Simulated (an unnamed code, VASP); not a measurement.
# GeW3 in VASP and in the unnamed code

Contents of INCAR:

```
SYSTEM = GeW3
PREC = Accurate
ENCUT = 500
EDIFF = 1E-7
ISMEAR = 0
SIGMA = 0.1
LREAL = .False.
LASPH = .True.
NELM = 120
ALGO = Normal
ISIF = 3
LWAVE = .False.
LCHARG = .False.
GGA = PE
IBRION = 2
NSW = 90
EDIFFG = -0.04
GGA_COMPAT = .False.
NELMIN = 4
```

File KPOINTS:

```
regular mesh
0
Gamma
  6 6 4
  0 0 0
```

The input POSCAR:

```
GeW3
1.0
    5.5717365169      0.0000000000      0.0000000000
   -2.7858682585      4.8252653668      0.0000000000
    0.0000000000      0.0000000000      4.6795992249
Ge W
2 6
Direct
    0.3333333333      0.6666666667      0.2500000000
    0.6666666667      0.3333333333      0.7500000000
    0.8344725237      0.6689450474      0.2500000000
    0.1655274763      0.8344725237      0.7500000000
    0.3310549526      0.1655274763      0.2500000000
    0.1655274763      0.3310549526      0.7500000000
    0.8344725237      0.1655274763      0.2500000000
    0.6689450474      0.8344725237      0.7500000000
```

Input for the unnamed code:

```yaml
crystal:
  lattice:
    - [5.5717365169, 0.0, 0.0]
    - [-2.7858682585, 4.8252653668, 0.0]
    - [0.0, 0.0, 4.6795992249]
  atoms:
    - { symbol: Ge, position: [0.3333333333, 0.6666666667, 0.25] }
    - { symbol: Ge, position: [0.6666666667, 0.3333333333, 0.75] }
    - { symbol: W, position: [0.8344725237, 0.6689450474, 0.25] }
    - { symbol: W, position: [0.1655274763, 0.8344725237, 0.75] }
    - { symbol: W, position: [0.3310549526, 0.1655274763, 0.25] }
    - { symbol: W, position: [0.1655274763, 0.3310549526, 0.75] }
    - { symbol: W, position: [0.8344725237, 0.1655274763, 0.25] }
    - { symbol: W, position: [0.6689450474, 0.8344725237, 0.75] }
basis:
  ecutwfc: 420
kpoints:
  mp_grid: { grid: [6, 6, 4] }
hamiltonian:
  xc: pbe
scf:
  occupations: { method: gaussian, width: 0.1 }
  lower_state_search: "off"
output:
  forces: true
  stress: true
  eigenvalues: true
relax:
  adjacent_minimum: "off"
  f_tol: 0.04
  max_steps: 70
  cell: { stress_tol: 0.4 }
```

Alike in both runs: task relaxation of cell and atoms; functional PBE; k mesh 6 × 6 × 4; occupations gaussian, width 0.1 eV; no spin polarisation.

|  | VASP | unnamed code |
| --- | --- | --- |
| version | VASP 6.6.1 | unnamed code |
| potentials or method | VASP PAW PBE potentials, release 64 (Ge_d, W_sv) | scalar-relativistic, plane waves, PAW |
| plane-wave cutoff (eV) | 500 | 420 |
| valence electrons in the cell | 112 | 112 |

```csv
,VASP,unnamed code,unnamed code less VASP
"gap on the k mesh at the Fermi level, each at its own relaxed structure (eV)",none,none,-
relaxed volume (Å³/atom),15.76,15.76,+0.004
relaxed length of the cell vector where the two differ most in proportion (Å),5.571,5.573,+0.0015
```

A gap of «none» marks a metal or a gap that the smearing closes.

Spin-orbit coupling is off throughout.

Time and hardware:

|  | VASP | unnamed code |
| --- | --- | --- |
| wall time | not given | 60 s |
| run on | 1 core | 1 thread |
| processor | virtual AMD Turin | Intel Xeon Platinum 8259CL (Skylake/Cascade Lake) |
| launch command | `mpirun -np 1 vasp_std > vasp.out` | `dft run input.yaml --threads 1 --pin off --max-ram 2560MiB --backend cpu --events-out ev --progress --plain --runs-dir out` |

Each time is that of a single run on a shared host, so it is rough. The unnamed code's time covers its whole relaxation, of 4 steps. The unnamed code was a development build.
